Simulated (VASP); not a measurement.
# P (P-1) in VASP: a series of runs

Runs on P. Level: PBE. Tasks: single point.

Everything below comes from runs of VASP 6.6.1. Logs are shortened: lines on timing, memory, paths and dates and some standing lists are left out, and cuts for length are marked.

### 1 The cell of the first run

The typed cell holds 8 atoms: a = 3.310 Å, b = 4.558 Å, c = 11.295 Å, α = 91.93°, β = 88.60°, γ = 90.00°.

### 2 Single point, PBE (the part above a cut slid along it)

The input, INCAR:

```
SYSTEM = P
PREC = Accurate ; ENCUT = 520
EDIFF = 1E-7 ; ISMEAR = 0
SIGMA = 0.03 ; LREAL = .FALSE.
LASPH = .TRUE. ; NELM = 100
ALGO = Normal ; ISIF = 2
LWAVE = .FALSE. ; LCHARG = .FALSE.
GGA = PE ; NBANDS = 30
```

The input, KPOINTS:

```
regular mesh
0
G
  10 7 3
  0 0 0
```

The input, POSCAR:

```
P
1.0
   -3.3104324909      0.0000000000      0.0000000000
    0.0000000000      0.0000000000     -4.5577726732
   -0.2757590265    -11.2854350009      0.3796624637
P
8
Direct
   -0.0703110965      0.1565908520      0.8440707859
    0.4713389035      0.1149408520      0.3440707859
   -0.0286610965      0.4423813410      0.3440707859
    0.4296889035      0.4840313410      0.8440707859
   -0.0546389035      0.9683591480      0.6559292141
    0.4870110965      0.9267091480      0.1559292141
   -0.0129889035      0.5992686590      0.1559292141
    0.4453610965      0.6409186590      0.6559292141
```

Potentials or basis: VASP PAW PBE potentials, release 64 (P).

On the command line:

```sh
$ cat potpaw_PBE.64/P/POTCAR > POTCAR
$ mpirun -np 1 vasp_std > vasp.out
```

OUTCAR:

```text
SYSTEM = P
   PREC = Accurate
   ENCUT = 520
   EDIFF = 1E-7
   ISMEAR = 0
   LREAL = .FALSE.
   LASPH = .TRUE.
   NELM = 100
   ISIF = 2
   GGA = PE

 ion  position               nearest neighbor table
   1  0.930  0.157  0.844-   4 2.23   4 2.23   5 2.26
   2  0.471  0.115  0.344-   3 2.23   3 2.23   6 2.26
   3  0.971  0.442  0.344-   2 2.23   2 2.23   7 2.26
   4  0.430  0.484  0.844-   1 2.23   1 2.23   8 2.26
   5  0.945  0.968  0.656-   8 2.23   8 2.23   1 2.26
   6  0.487  0.927  0.156-   7 2.23   7 2.23   2 2.26
   7  0.987  0.599  0.156-   6 2.23   6 2.23   3 2.26
   8  0.445  0.641  0.656-   5 2.23   5 2.23   4 2.26

  LATTYP: Found a triclinic cell.
 ALAT       =     4.5577726732
 B/A-ratio  =     1.2359411945
 C/A-ratio  =     2.4782249891
 COS(alpha) =     0.0128487752
 COS(beta)  =     0.0336127674
 COS(gamma) =     0.8090999834

  Lattice vectors:

 A1 = (   0.0000000000,   0.0000000000,  -4.5577726732)
 A2 = (  -3.3104324909,   0.0000000000,  -4.5577726732)
 A3 = (   0.2757590265,  11.2854350009,  -0.3796624637)

Analysis of symmetry for initial positions (statically):
=====================================================================
 Subroutine PRICEL returns:
 Original cell was already a primitive cell.

 Routine SETGRP: Setting up the symmetry group for a
 triclinic supercell.

 Subroutine GETGRP returns: Found  2 space group operations
 (whereof  1 operations were pure point group operations)
 out of a pool of  2 trial point group operations.

The static configuration has the point symmetry C_1 .
 The point group associated with its full space group is S_2 .

Analysis of symmetry for dynamics (positions and initial velocities):
=====================================================================
 Subroutine PRICEL returns:
 Original cell was already a primitive cell.

 Routine SETGRP: Setting up the symmetry group for a
 triclinic supercell.

 Subroutine GETGRP returns: Found  2 space group operations
 (whereof  1 operations were pure point group operations)
 out of a pool of  2 trial point group operations.

The dynamic configuration has the point symmetry C_1 .
 The point group associated with its full space group is S_2 .

 Subroutine INISYM returns: Found  2 space group operations
 (whereof  1 operations are pure point group operations),
 and found     1 'primitive' translations

----------------------------------------------------------------------------------------

                                     Primitive cell

  volume of cell :     170.2769

  direct lattice vectors                    reciprocal lattice vectors
    -3.310432491  0.000000000  0.000000000    -0.302075334  0.007381195  0.000000000
     0.000000000  0.000000000 -4.557772673     0.000000000 -0.007381195 -0.219405414
    -0.275759027-11.285435001  0.379662464     0.000000000 -0.088609788  0.000000000

  length of vectors
     3.310432491  4.557772673 11.295186133     0.302165500  0.219529537  0.088609788

  position of ions in fractional coordinates (direct lattice)
     0.929688904  0.156590852  0.844070786
     0.471338903  0.114940852  0.344070786
     0.971338903  0.442381341  0.344070786
     0.429688904  0.484031341  0.844070786
     0.945361097  0.968359148  0.655929214
     0.487011096  0.926709148  0.155929214
     0.987011096  0.599268659  0.155929214
     0.445361097  0.640918659  0.655929214

  ion indices of the primitive-cell ions
   primitive index   ion index
                 1           1
                 2           2
                 3           3
                 4           4
                 5           5
                 6           6
                 7           7
                 8           8

----------------------------------------------------------------------------------------

 KPOINTS: regular mesh

Automatic generation of k-mesh.
 Grid dimensions read from file:
 generate k-points for:   10    7    3

 Generating k-lattice:

  Cartesian coordinates                     Fractional coordinates (reciprocal lattice)
    -0.030207533  0.000738120  0.000000000     0.100000000  0.000000000  0.000000000
     0.000000000 -0.001054456 -0.031343631     0.000000000  0.142857143  0.000000000
     0.000000000 -0.029536596  0.000000000     0.000000000  0.000000000  0.333333333

  Length of vectors
     0.030216550  0.031361362  0.029536596

  Shift w.r.t. Gamma in fractional coordinates (k-lattice)
     0.000000000  0.000000000  0.000000000

 Subroutine IBZKPT returns following result:
 ===========================================

 Found    106 irreducible k-points:

 Following reciprocal coordinates:
            Coordinates               Weight
  0.000000  0.000000  0.000000      1.000000
  0.100000  0.000000  0.000000      2.000000
  0.200000  0.000000  0.000000      2.000000
  0.300000  0.000000  0.000000      2.000000
  0.400000  0.000000 -0.000000      2.000000
  0.500000  0.000000  0.000000      1.000000
[... 16 lines left out ...]
 -0.400000  0.285714  0.000000      2.000000
 -0.300000  0.285714 -0.000000      2.000000
 [... further k-points ...]
   k-points           NKPTS =    106   k-points in BZ     NKDIM =    106   number of bands    NBANDS=     30
   number of dos      NEDOS =    301   number of ions     NIONS =      8
   total plane-waves  NPLWV =  84672
   dimension x,y,z NGX =    28 NGY =   36 NGZ =   84
   dimension x,y,z NGXF=    56 NGYF=   72 NGZF=  168
   ions per type =               8
   NGX,Y,Z   is equivalent  to a cutoff of  14.06, 13.13, 12.36 a.u.
   NGXF,Y,Z  is equivalent  to a cutoff of  28.12, 26.26, 24.73 a.u.
 SYSTEM =  P
   PREC   = accura    normal or accurate (medium, high low for compatibility)
   ISTART =      0    job   : 0-new  1-cont  2-samecut
   ICHARG =      2    charge: 1-file 2-atom 10-const
   ISPIN  =      1    spin polarized calculation?
   LNONCOLLINEAR =      F non collinear calculations
   LSORBIT =      F    spin-orbit coupling
   LASPH  =      T    aspherical Exc in radial PAW
   ENCUT  =  520.0 eV  38.22 Ry    6.18 a.u.   6.16  8.47 21.00*2*pi/ulx,y,z
   NELM   =    100;   NELMIN=  2; NELMDL= -5     # of ELM steps
   EDIFF  = 0.1E-06   stopping-criterion for ELM
   LREAL  =      F    real-space projection
   EDIFFG = 0.1E-05   stopping-criterion for IOM
   NSW    =      0    number of steps for IOM
   IBRION =     -1    ionic relax: 0-MD 1-quasi-New 2-CG
   NFREE  =      0    steps in history (QN), initial steepest desc. (CG)
   ISIF   =      2    stress and relaxation
   ISYM   =      2    0-nonsym 1-usesym 2-fastsym
   POTIM  = 0.5000    time-step for ionic-motion
   TEBEG  =    0.0;   TEEND  =   0.0 temperature during run
   PSTRESS=    0.0 pullay stress
   NELECT =      40.0000    total number of electrons
   NUPDOWN=      -1.0000    fix difference up-down
   EMIN   =  10.00;   EMAX   =-10.00  energy-range for DOS
   EFERMI =   0.00;   METHOD = LEGACY
   ISMEAR =     0;   SIGMA  =   0.03  broadening in eV -4-tet -1-fermi 0-gaus
   EFERMI_NEDOS =   21; number of points for ismear=-14 and -15
   IALGO  =     38    algorithm
   IMIX   =      4    mixing-type and parameters
     AMIX     =   0.40;   BMIX     =  1.00
     AMIX_MAG =   1.60;   BMIX_MAG =  1.00
  volume/ion in A,a.u.               =      21.28       143.64
  Fermi-wavevector in a.u.,A,eV,Ry     =   1.010128  1.908864 13.882812  1.020358
  Thomas-Fermi vector in A             =   2.143098
   LORBIT       =      0    0 simple, 1 ext, 2 COOP (PROOUT), +10 PAW based schemes
   GGA     = PE    functional components
   LHFCALC =     F    Hartree Fock is set to
   AEXX    =    0.0000 exact exchange contribution
   IVDW    =     0    specifies the selected vdW correction
   LEPSILON=     F    determine dielectric tensor
   LRPA    =     F    only Hartree local field effects (RPA)
 non-spin polarized calculation
 Gauss-broadening in eV      SIGMA  =   0.03
  energy-cutoff  :      520.00
  volume of cell :      170.28
 maximum number of plane-waves:      4609
 NGX is ok and might be reduce to    28

 number of electron      39.9999996 magnetization

 Free energy of the ion-electron system (eV)
  ---------------------------------------------------
  ext. energy  EPLUGINS =         0.00000000
  ---------------------------------------------------
  free energy    TOTEN  =       -43.01285827 eV

  energy without entropy =      -43.01285825  energy(sigma->0) =      -43.01285826

 E-fermi :   5.3689     XC(G=0):  -9.2288

 val. band max:        5.2786806624   @ k =   0.0000   0.0000   0.0000
 cond. band min:       5.4591468556   @ k =   0.0000   0.0000   0.0000
 fundamental gap:      0.1804661931
 Fermi energy:         5.3689151179

 k-point     1 :       0.0000    0.0000    0.0000
  band No.  band energies     occupation
      1     -10.1268      2.00000
      2     -10.0239      2.00000
      3      -7.7219      2.00000
      4      -7.4693      2.00000
      5      -4.2374      2.00000
      6      -4.1789      2.00000
[... 22 lines left out ...]
     29      10.4088      0.00000
     30      10.7663      0.00000

 k-point     2 :       0.1000    0.0000    0.0000
  band No.  band energies     occupation
      1     -10.0084      2.00000
      2      -9.9061      2.00000
      3      -7.5983      2.00000
      4      -7.3463      2.00000
      5      -4.2904      2.00000
      6      -4.2412      2.00000
[... 22 lines left out ...]
     29      10.0933      0.00000
     30      10.1923      0.00000

 k-point     3 :       0.2000    0.0000    0.0000
  band No.  band energies     occupation
      1      -9.6554      2.00000
      2      -9.5549      2.00000
      3      -7.2285      2.00000
      4      -6.9785      2.00000
      5      -4.5513      2.00000
      6      -4.5322      2.00000
[... 682 lines left out ...]
     29       8.8548      0.00000
     30       9.5668      0.00000

 k-point    24 :      -0.3000    0.2857   -0.0000
  band No.  band energies     occupation
      1      -8.6931      2.00000
      2      -8.6099      2.00000
      3      -7.1611      2.00000
      4      -7.1008      2.00000
      5      -4.6991      2.00000
      6      -4.5311      2.00000
[... 22 lines left out ...]
     29       9.3363      0.00000
     30       9.8845      0.00000

 [... further k-points ...]

------------------------ aborting loop because EDIFF is reached ----------------------------------------

  FORCE on cell =-STRESS in cart. coord.  units (eV):
  Direction    XX          YY          ZZ          XY          YZ          ZX
  --------------------------------------------------------------------------------------
  -------------------------------------------------------------------------------------
  Total       -0.3204988     -0.2925628     -0.2761496     -0.1044889     -0.0316488      0.0107243
  in kB       -3.0156520     -2.7527953     -2.5983603     -0.9831619     -0.2977917      0.1009073
  external PRESSURE =      -2.7889359 kB  Pullay stress =       0.0000000 kB

 VOLUME and BASIS-vectors are now :
 -----------------------------------------------------------------------------
  energy-cutoff  :      520.00
  volume of cell :      170.28
      direct lattice vectors                 reciprocal lattice vectors
    -3.310432491  0.000000000  0.000000000    -0.302075334  0.007381195  0.000000000
     0.000000000  0.000000000 -4.557772673     0.000000000 -0.007381195 -0.219405414
    -0.275759027-11.285435001  0.379662464     0.000000000 -0.088609788  0.000000000

 POSITION                                       TOTAL-FORCE (eV/Angst)
 -----------------------------------------------------------------------------------
     -3.31043     -9.52571     -0.39324        -0.005609      0.028782     -0.027640
     -1.65522     -3.88299     -0.39324         0.003378      0.033908     -0.031572
     -3.31043     -3.88299     -1.88564         0.005132      0.043128      0.043615
     -1.65522     -9.52571     -1.88564        -0.004087      0.056373      0.041476
     -3.31043     -7.40245     -4.16453        -0.003378     -0.033908      0.031572
     -1.65522     -1.75973     -4.16453         0.005609     -0.028782      0.027640
     -3.31043     -1.75973     -2.67213         0.004087     -0.056373     -0.041476
     -1.65522     -7.40245     -2.67213        -0.005132     -0.043128     -0.043615
 -----------------------------------------------------------------------------------
    total drift:                                0.000002      0.000001     -0.000000

  FREE ENERGIE OF THE ION-ELECTRON SYSTEM (eV)
  ---------------------------------------------------
  free  energy   TOTEN  =       -43.0128582694 eV

  energy  without entropy=      -43.0128582504  energy(sigma->0) =      -43.01285826
```

Run time: 4.3 min. Hardware: 1 thread of Intel Xeon 6975P-C (Granite Rapids), shared host; peak memory 0.5 GiB.

Results:

```
Free energy            : -43.0129 eV
Pressure               : -0.3 GPa
Largest force          : 0.070 eV/Å
Band gap on the k mesh : 0.18 eV
```

Forces on the atoms (eV/Å):
```
P   -0.006  0.029 -0.028
P    0.003  0.034 -0.032
P    0.005  0.043  0.044
P   -0.004  0.056  0.041
P   -0.003 -0.034  0.032
P    0.006 -0.029  0.028
P    0.004 -0.056 -0.041
P   -0.005 -0.043 -0.044
```

Levels at points of the mesh, in eV from the valence-band top:
```
           k point  band 17  band 18  band 19  band 20  band 21  band 22  band 23  band 24
(0.00, 0.00, 0.00)    -2.10    -1.55    -0.91     0.00     0.18     0.86     1.11     1.29
(0.50, 0.00, 0.00)    -2.68    -2.67    -2.15    -2.13     0.67     0.69     0.90     0.91
```

Caveat: the cell differs from its parent crystal (the part above a cut slid along it). A k mesh can miss the band edges.

### 3 Single point, PBE (the part above a cut slid along it)

The input, INCAR:

```
PREC = Accurate
ENCUT = 520
EDIFF = 1E-6
ISMEAR = 0
SIGMA = 0.03
LREAL = F
LASPH = T
NELM = 60
ALGO = Normal
ISIF = 2
LWAVE = F
LCHARG = F
GGA = PE
NBANDS = 30
```

The input, KPOINTS:

```
regular mesh
0
Gamma
  10 7 3
```

The input, POSCAR:

```
P
1.0
   -3.3104324909      0.0000000000      0.0000000000
    0.0000000000      0.0000000000     -4.5577726732
   -0.8276081227    -11.2854350009      1.1394431683
P
8
Direct
   -0.2110176965      0.2972974520      0.8440707859
    0.4139823035      0.1722974520      0.3440707859
   -0.0860176965      0.4997379410      0.3440707859
    0.2889823035      0.6247379410      0.8440707859
   -0.1639823035      1.0777025480      0.6559292141
    0.4610176965      0.9527025480      0.1559292141
   -0.0389823035      0.6252620590      0.1559292141
    0.3360176965      0.7502620590      0.6559292141
```

Potentials or basis: VASP PAW PBE potentials, release 64 (P).

On the command line:

```sh
$ cat potpaw_PBE.64/P/POTCAR > POTCAR
$ mpirun -np 1 vasp_std > vasp.out
```

It took 3.8 min on 1 thread of Intel Xeon 6975P-C (Granite Rapids), shared host; peak memory 0.51 GiB.

The run converged. Its results:

```yaml
Free_energy: -42.9959 eV
Pressure: -0.2 GPa
Largest_force: 0.086 eV/Å
Band_gap_on_the_k_mesh: 0.34 eV
```

Forces on the atoms (eV/Å):
```
P    0.002  0.046  0.005
P   -0.005  0.015 -0.026
P    0.003  0.049  0.056
P    0.010  0.065  0.055
P    0.005 -0.015  0.026
P   -0.002 -0.046 -0.005
P   -0.010 -0.065 -0.055
P   -0.003 -0.049 -0.056
```

Stress tensor (GPa, compression positive):
```
-0.35  0.06  0.04
 0.06 -0.11 -0.01
 0.04 -0.01 -0.18
```

Levels at points of the mesh, in eV from the valence-band top:
| k point | band 18 | band 19 | band 20 | band 21 | band 22 | band 23 |
| --- | --- | --- | --- | --- | --- | --- |
| (0.00, 0.00, 0.00) | -1.28 | -0.51 | 0.00 | 0.34 | 1.33 | 1.42 |
| (0.50, 0.00, 0.00) | -2.42 | -1.89 | -1.76 | 0.87 | 0.95 | 1.17 |

Caveat: the cell differs from its parent crystal (the part above a cut slid along it). A k mesh can miss the band edges.
